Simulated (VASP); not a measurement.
A run of VASP 6.6.1 is set up as follows.

Contents of POSCAR:

```
ZrO2
1.0
    3.4878596820      0.0000000000      0.0000000000
    0.0000000000      3.4878596820      0.0000000000
    0.0000000000      0.0000000000      5.0018395735
Zr O
2 4
Direct
    0.0000000000      0.0000000000      0.0000000000
    0.5000000000      0.5000000000      0.5000000000
    0.0000000000      0.5000000000      0.2902426700
    0.0000000000      0.5000000000      0.7902426700
    0.5000000000      0.0000000000      0.7097573300
    0.5000000000      0.0000000000      0.2097573300
```

The input INCAR.step1:

```
PREC = Accurate
ENCUT = 660
ISMEAR = 0
SIGMA = 0.02
LREAL = F
LASPH = T
NELM = 120
GGA = PE
ALGO = Normal
EDIFF = 1E-5
LWAVE = T
LCHARG = F
GGA_COMPAT = F
IBRION = 2
ISIF = 3
EDIFFG = -0.005
NELMIN = 4
NSW = 100
```

Contents of INCAR.step2:

```
PREC = Accurate
ENCUT = 660
EDIFF = 1E-7
ISMEAR = 0
SIGMA = 0.02
LREAL = F
LASPH = T
NELM = 120
ALGO = Normal
ISIF = 3
LWAVE = F
LCHARG = F
METAGGA = R2SCAN
LMIXTAU = T
IBRION = 2
NSW = 70
EDIFFG = -0.008
PSTRESS = 250.0
ISTART = 1
GGA_COMPAT = F
NELMIN = 4
```

File KPOINTS:

```
regular mesh
0
Gamma
  6 6 6
```

Potentials or basis: VASP PAW PBE potentials, release 64 (Zr_sv, O).

Run with:

```bash
$ cat potpaw_PBE.64/Zr_sv/POTCAR potpaw_PBE.64/O/POTCAR > POTCAR
$ cp INCAR.step1 INCAR
$ mpirun -np 1 vasp_std > vasp.out
$ cp INCAR.step2 INCAR
$ mpirun -np 1 vasp_std > vasp.out
```

(1) What does it give for the relaxed volume?

(2) What does it give for the relaxed cell?

(3) Estimate the band gap on the k mesh.

Answers

(1) 10.19 Å³/atom.

(2) a = 3.503 Å, b = 3.503 Å, c = 4.983 Å, α = 90.00°, β = 90.00°, γ = 90.00°.

(3) 4.50 eV (least direct gap 4.64 eV).

Caveat: the cell is relaxed towards a set pressure, so the run minimises the enthalpy, not the energy; the PAW data sets were made with another functional, which shifts forces and pressure a little.

The r2SCAN cell relaxation behind this (6 atoms in its input) took 42 min of wall time on one MPI rank of Intel Xeon 6975P-C (Granite Rapids). The host was shared with other jobs.
